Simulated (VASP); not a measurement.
# HfN (Fm-3m) in VASP: notebook

The runs below take HfN through single point, with r2SCAN.

Program: VASP 6.6.1. These are calculated values, not measurements. Logs are shortened: lines on timing, memory, paths and dates and some standing lists are left out, and cuts for length are marked.

**1. The cell of the first run**

The structure is cubic, space group Fm-3m (No. 225). Conventional cell: a = 4.433 Å, b = 4.433 Å, c = 4.433 Å, α = 90.00°, β = 90.00°, γ = 90.00°. Within 2.9 Å of Hf (site symmetry m-3m) lie 6 N at 2.22 Å. Within 2.9 Å of N (site symmetry m-3m) lie 6 Hf at 2.22 Å.

**2. Single point, r2SCAN (10.89 Å³/atom)**

POSCAR reads:

```
HfN
1.0
    0.0000000000      2.2165437750      2.2165437750
    2.2165437750      0.0000000000      2.2165437750
    2.2165437750      2.2165437750      0.0000000000
Hf N
1 1
Direct
    0.0000000000      0.0000000000      0.0000000000
    0.5000000000      0.5000000000      0.5000000000
```

INCAR.step1 reads:

```
SYSTEM = HfN
PREC     = Accurate       ! precision mode
ENCUT    = 520            ! plane-wave cutoff, eV
ISMEAR   = 0              ! smearing method
SIGMA    = 0.1            ! smearing width, eV
LREAL    = .False.        ! projectors in reciprocal space
LASPH    = .True.         ! aspherical terms in the spheres
NELM     = 60             ! most SCF steps
NBANDS   = 14             ! bands
GGA      = PE             ! functional
ALGO     = Normal         ! electronic algorithm
EDIFF    = 1E-4           ! SCF threshold, eV
LWAVE    = .True.         ! write WAVECAR
LCHARG   = .False.        ! write CHGCAR
```

INCAR.step2 reads:

```
SYSTEM = HfN
PREC     = Accurate       ! precision mode
ENCUT    = 520            ! plane-wave cutoff, eV
EDIFF    = 1E-6           ! SCF threshold, eV
ISMEAR   = 0              ! smearing method
SIGMA    = 0.1            ! smearing width, eV
LREAL    = .False.        ! projectors in reciprocal space
LASPH    = .True.         ! aspherical terms in the spheres
NELM     = 60             ! most SCF steps
ALGO     = Normal         ! electronic algorithm
ISIF     = 2              ! what is computed and relaxed
LWAVE    = .False.        ! write WAVECAR
LCHARG   = .False.        ! write CHGCAR
METAGGA  = R2SCAN         ! meta-GGA
LMIXTAU  = .True.       
NBANDS   = 14             ! bands
ISTART   = 1
```

KPOINTS reads:

```
Automatic mesh
0
Gamma
  16 16 16
  0 0 0
```

Potentials or basis: VASP PAW PBE potentials, release 64 (Hf_pv, N).

The run is started by

```console
cat potpaw_PBE.64/Hf_pv/POTCAR potpaw_PBE.64/N/POTCAR > POTCAR
cp INCAR.step1 INCAR
mpirun -np 1 vasp_std > vasp.out
cp INCAR.step2 INCAR
mpirun -np 1 vasp_std > vasp.out
```

OUTCAR:

```text
SYSTEM = HfN
   PREC = Accurate
   ENCUT = 520
   EDIFF = 1E-6
   ISMEAR = 0
   LREAL = .False.
   LASPH = .True.
   NELM = 60
   ISIF = 2
   METAGGA = R2SCAN
   ISTART = 1

 ion  position               nearest neighbor table
   1  0.000  0.000  0.000-   2 2.22   2 2.22   2 2.22   2 2.22   2 2.22   2 2.22
   2  0.500  0.500  0.500-   1 2.22   1 2.22   1 2.22   1 2.22   1 2.22   1 2.22

  LATTYP: Found a face centered cubic cell.
 ALAT       =     4.4330875500

  Lattice vectors:

 A1 = (   0.0000000000,   2.2165437750,   2.2165437750)
 A2 = (   2.2165437750,   0.0000000000,   2.2165437750)
 A3 = (   2.2165437750,   2.2165437750,   0.0000000000)

Analysis of symmetry for initial positions (statically):
=====================================================================
 Subroutine PRICEL returns:
 Original cell was already a primitive cell.

 Routine SETGRP: Setting up the symmetry group for a
 face centered cubic supercell.

 Subroutine GETGRP returns: Found 48 space group operations
 (whereof 48 operations were pure point group operations)
 out of a pool of 48 trial point group operations.

The static configuration has the point symmetry O_h .

Analysis of symmetry for dynamics (positions and initial velocities):
=====================================================================
 Subroutine PRICEL returns:
 Original cell was already a primitive cell.

 Routine SETGRP: Setting up the symmetry group for a
 face centered cubic supercell.

 Subroutine GETGRP returns: Found 48 space group operations
 (whereof 48 operations were pure point group operations)
 out of a pool of 48 trial point group operations.

The dynamic configuration has the point symmetry O_h .

 Subroutine INISYM returns: Found 48 space group operations
 (whereof 48 operations are pure point group operations),
 and found     1 'primitive' translations

----------------------------------------------------------------------------------------

                                     Primitive cell

  volume of cell :      21.7801

  direct lattice vectors                    reciprocal lattice vectors
     0.000000000  2.216543775  2.216543775    -0.225576416  0.225576416  0.225576416
     2.216543775  0.000000000  2.216543775     0.225576416 -0.225576416  0.225576416
     2.216543775  2.216543775  0.000000000     0.225576416  0.225576416 -0.225576416

  length of vectors
     3.134666268  3.134666268  3.134666268     0.390709813  0.390709813  0.390709813

  position of ions in fractional coordinates (direct lattice)
     0.000000000  0.000000000  0.000000000
     0.500000000  0.500000000  0.500000000

  ion indices of the primitive-cell ions
   primitive index   ion index
                 1           1
                 2           2

----------------------------------------------------------------------------------------

 KPOINTS: Automatic mesh

Automatic generation of k-mesh.
 Grid dimensions read from file:
 generate k-points for:   16   16   16

 Generating k-lattice:

  Cartesian coordinates                     Fractional coordinates (reciprocal lattice)
    -0.014098526  0.014098526  0.014098526     0.062500000  0.000000000  0.000000000
     0.014098526 -0.014098526  0.014098526     0.000000000  0.062500000  0.000000000
     0.014098526  0.014098526 -0.014098526     0.000000000  0.000000000  0.062500000

  Length of vectors
     0.024419363  0.024419363  0.024419363

  Shift w.r.t. Gamma in fractional coordinates (k-lattice)
     0.000000000  0.000000000  0.000000000

 Subroutine IBZKPT returns following result:
 ===========================================

 Found    145 irreducible k-points:

 Following reciprocal coordinates:
            Coordinates               Weight
  0.000000  0.000000  0.000000      1.000000
  0.062500  0.000000  0.000000      8.000000
  0.125000  0.000000  0.000000      8.000000
  0.187500  0.000000  0.000000      8.000000
  0.250000  0.000000  0.000000      8.000000
  0.312500  0.000000  0.000000      8.000000
[... 16 lines left out ...]
 -0.125000  0.062500  0.000000     24.000000
 -0.062500  0.062500  0.000000     12.000000
 [... further k-points ...]
   k-points           NKPTS =    145   k-points in BZ     NKDIM =    145   number of bands    NBANDS=     14
   number of dos      NEDOS =    301   number of ions     NIONS =      2
   total plane-waves  NPLWV =  13824
   dimension x,y,z NGX =    24 NGY =   24 NGZ =   24
   dimension x,y,z NGXF=    48 NGYF=   48 NGZF=   48
   ions per type =               1   1
   NGX,Y,Z   is equivalent  to a cutoff of  12.73, 12.73, 12.73 a.u.
   NGXF,Y,Z  is equivalent  to a cutoff of  25.46, 25.46, 25.46 a.u.
 SYSTEM =  HfN
   PREC   = accura    normal or accurate (medium, high low for compatibility)
   ISTART =      1    job   : 0-new  1-cont  2-samecut
   ICHARG =      0    charge: 1-file 2-atom 10-const
   ISPIN  =      1    spin polarized calculation?
   LNONCOLLINEAR =      F non collinear calculations
   LSORBIT =      F    spin-orbit coupling
   LASPH  =      T    aspherical Exc in radial PAW
   ENCUT  =  520.0 eV  38.22 Ry    6.18 a.u.   5.83  5.83  5.83*2*pi/ulx,y,z
   NELM   =     60;   NELMIN=  2; NELMDL=  0     # of ELM steps
   EDIFF  = 0.1E-05   stopping-criterion for ELM
   LREAL  =      F    real-space projection
   EDIFFG = 0.1E-04   stopping-criterion for IOM
   NSW    =      0    number of steps for IOM
   IBRION =     -1    ionic relax: 0-MD 1-quasi-New 2-CG
   NFREE  =      0    steps in history (QN), initial steepest desc. (CG)
   ISIF   =      2    stress and relaxation
   ISYM   =      2    0-nonsym 1-usesym 2-fastsym
   POTIM  = 0.5000    time-step for ionic-motion
   TEBEG  =    0.0;   TEEND  =   0.0 temperature during run
   PSTRESS=    0.0 pullay stress
   NELECT =      15.0000    total number of electrons
   NUPDOWN=      -1.0000    fix difference up-down
   EMIN   =  10.00;   EMAX   =-10.00  energy-range for DOS
   EFERMI =   0.00;   METHOD = LEGACY
   ISMEAR =     0;   SIGMA  =   0.10  broadening in eV -4-tet -1-fermi 0-gaus
   EFERMI_NEDOS =   21; number of points for ismear=-14 and -15
   IALGO  =     38    algorithm
   IMIX   =      4    mixing-type and parameters
     AMIX     =   0.40;   BMIX     =  1.00
     AMIX_MAG =   1.60;   BMIX_MAG =  1.00
  volume/ion in A,a.u.               =      10.89        73.49
  Fermi-wavevector in a.u.,A,eV,Ry     =   1.445725  2.732024 28.437808  2.090120
  Thomas-Fermi vector in A             =   2.563874
   LORBIT       =      0    0 simple, 1 ext, 2 COOP (PROOUT), +10 PAW based schemes
   METAGGA = R2SCAN    functional components
   LHFCALC =     F    Hartree Fock is set to
   AEXX    =    0.0000 exact exchange contribution
   IVDW    =     0    specifies the selected vdW correction
   LEPSILON=     F    determine dielectric tensor
   LRPA    =     F    only Hartree local field effects (RPA)
 non-spin polarized calculation
 Gauss-broadening in eV      SIGMA  =   0.10
  energy-cutoff  :      520.00
  volume of cell :       21.78
 maximum number of plane-waves:       604
   NGX = 11   NGY = 11   NGZ = 11

 number of electron      15.0000002 magnetization

 Free energy of the ion-electron system (eV)
  ---------------------------------------------------
  ext. energy  EPLUGINS =         0.00000000
  ---------------------------------------------------
  free energy    TOTEN  =       -58.17772857 eV

  energy without entropy =      -58.17495537  energy(sigma->0) =      -58.17634197

 E-fermi :   9.0462     XC(G=0): -13.9005

 val. band max:        9.0434386124   @ k =  -0.1250   0.0625   0.0000
 cond. band min:       9.0636523020   @ k =   0.3750   0.1250   0.0000
 fundamental gap:      0.0202136896
 Fermi energy:         9.0462019153

 k-point     1 :       0.0000    0.0000    0.0000
  band No.  band energies     occupation
      1     -23.2582      2.00000
      2     -23.2582      2.00000
      3     -23.2582      2.00000
      4      -9.9981      2.00000
      5       5.5489      2.00000
      6       5.5489      2.00000
      7       5.5489      2.00000
      8       8.6747      2.00000
      9       8.6747      2.00000
     10       8.6747      2.00000
     11      11.1957      0.00000
     12      11.1957      0.00000
     13      11.6938      0.00000
     14      19.2430      0.00000

 k-point     2 :       0.0625    0.0000    0.0000
  band No.  band energies     occupation
      1     -23.3096      2.00000
      2     -23.2620      2.00000
      3     -23.2620      2.00000
      4      -9.8951      2.00000
      5       5.1423      2.00000
      6       5.2950      2.00000
      7       5.2950      2.00000
      8       8.7940      1.99964
      9       8.8204      1.99859
     10       8.8204      1.99859
     11      11.5307      0.00000
     12      11.5307      0.00000
     13      11.9807      0.00000
     14      19.5790      0.00000

 k-point     3 :       0.1250    0.0000    0.0000
  band No.  band energies     occupation
      1     -23.4530      2.00000
      2     -23.2727      2.00000
      3     -23.2727      2.00000
      4      -9.6000      2.00000
      5       4.2028      2.00000
      6       4.7019      2.00000
      7       4.7019      2.00000
      8       9.0194      1.29534
      9       9.2069      0.02303
     10       9.2069      0.02303
     11      12.4070      0.00000
     12      12.4070      0.00000
     13      12.7263      0.00000
     14      20.3184      0.00000

 k-point     4 :       0.1875    0.0000    0.0000
  band No.  band energies     occupation
      1     -23.6595      2.00000
      2     -23.2887      2.00000
      3     -23.2887      2.00000
      4      -9.1520      2.00000
      5       3.0852      2.00000
      6       4.0133      2.00000
      7       4.0133      2.00000
      8       9.3023      0.00029
      9       9.7823      0.00000
     10       9.7823      0.00000
     11      13.5951      0.00000
     12      13.5951      0.00000
     13      13.6821      0.00000
     14      20.3184      0.00000

 k-point     5 :       0.2500    0.0000    0.0000
  band No.  band energies     occupation
      1     -23.8923      2.00000
      2     -23.3074      2.00000
      3     -23.3074      2.00000
      4      -8.6068      2.00000
      5       1.9709      2.00000
      6       3.3657      2.00000
      7       3.3657      2.00000
      8       9.7155      0.00000
      9      10.5161      0.00000
     10      10.5161      0.00000
     11      14.5973      0.00000
[... 276 lines left out ...]
 k-point    22 :      -0.1875    0.0625    0.0000
  band No.  band energies     occupation
      1     -23.7443      2.00000
      2     -23.3407      2.00000
      3     -23.2787      2.00000
      4      -8.9239      2.00000
      5       2.5314      2.00000
      6       3.5367      2.00000
      7       4.0546      2.00000
      8       9.3244      0.00008
      9       9.7195      0.00000
     10      10.7242      0.00000
     11      12.9435      0.00000
     12      14.5781      0.00000
     13      14.7699      0.00000
     14      20.3184      0.00000

 k-point    23 :      -0.1250    0.0625    0.0000
  band No.  band energies     occupation
      1     -23.5356      2.00000
      2     -23.3150      2.00000
      3     -23.2653      2.00000
      4      -9.3918      2.00000
      5       3.5586      2.00000
      6       4.1817      2.00000
      7       4.6980      2.00000
      8       9.0434      1.03117
      9       9.1807      0.05719
     10       9.9835      0.00000
     11      11.9909      0.00000
     12      13.4736      0.00000
     13      13.5401      0.00000
     14      20.3184      0.00000

 k-point    24 :      -0.0625    0.0625    0.0000
  band No.  band energies     occupation
      1     -23.3807      2.00000
      2     -23.2874      2.00000
      3     -23.2594      2.00000
      4      -9.7304      2.00000
      5       4.5004      2.00000
      6       4.8243      2.00000
      7       5.1893      2.00000
      8       8.8361      1.99703
      9       8.8647      1.98975
     10       9.3512      0.00002
     11      11.4916      0.00000
     12      12.3377      0.00000
     13      12.5772      0.00000
     14      20.1112      0.00000

 [... further k-points ...]

------------------------ aborting loop because EDIFF is reached ----------------------------------------

  FORCE on cell =-STRESS in cart. coord.  units (eV):
  Direction    XX          YY          ZZ          XY          YZ          ZX
  --------------------------------------------------------------------------------------
  -------------------------------------------------------------------------------------
  Total        2.3206484      2.3206484      2.3206484      0.0000000      0.0000000      0.0000000
  in kB      170.7108019    170.7108019    170.7108019      0.0000000      0.0000000      0.0000000
  external PRESSURE =     170.7108019 kB  Pullay stress =       0.0000000 kB

 VOLUME and BASIS-vectors are now :
 -----------------------------------------------------------------------------
  energy-cutoff  :      520.00
  volume of cell :       21.78
      direct lattice vectors                 reciprocal lattice vectors
     0.000000000  2.216543775  2.216543775    -0.225576416  0.225576416  0.225576416
     2.216543775  0.000000000  2.216543775     0.225576416 -0.225576416  0.225576416
     2.216543775  2.216543775  0.000000000     0.225576416  0.225576416 -0.225576416

 POSITION                                       TOTAL-FORCE (eV/Angst)
 -----------------------------------------------------------------------------------
      0.00000      0.00000      0.00000        -0.000000      0.000000      0.000000
      2.21654      2.21654      2.21654         0.000000      0.000000      0.000000
 -----------------------------------------------------------------------------------
    total drift:                                0.000000     -0.000000     -0.000000

  FREE ENERGIE OF THE ION-ELECTRON SYSTEM (eV)
  ---------------------------------------------------
  free  energy   TOTEN  =       -58.1777285713 eV

  energy  without entropy=      -58.1749553686  energy(sigma->0) =      -58.17634197
```

It took 1.8 min on 1 thread of Intel Xeon 8481C, shared host; peak memory 0.18 GiB.

Results:

- Free energy: -58.1777 eV
- Pressure: 17.1 GPa
- Band gap on the k mesh: zero (an odd number of electrons rules out a gap without spin polarisation)

Caveat: the cell stands under pressure; the PAW data sets were made with another functional, which shifts forces and pressure a little; spin-orbit coupling is left out, which moves the levels of the heavy elements; an odd number of electrons without spin polarisation forces a metal; a magnetic or distorted state may lie lower.

(Continued in part 2 of 3.)

The gap in the log of VASP goes by the Fermi energy; the results here count the filled bands.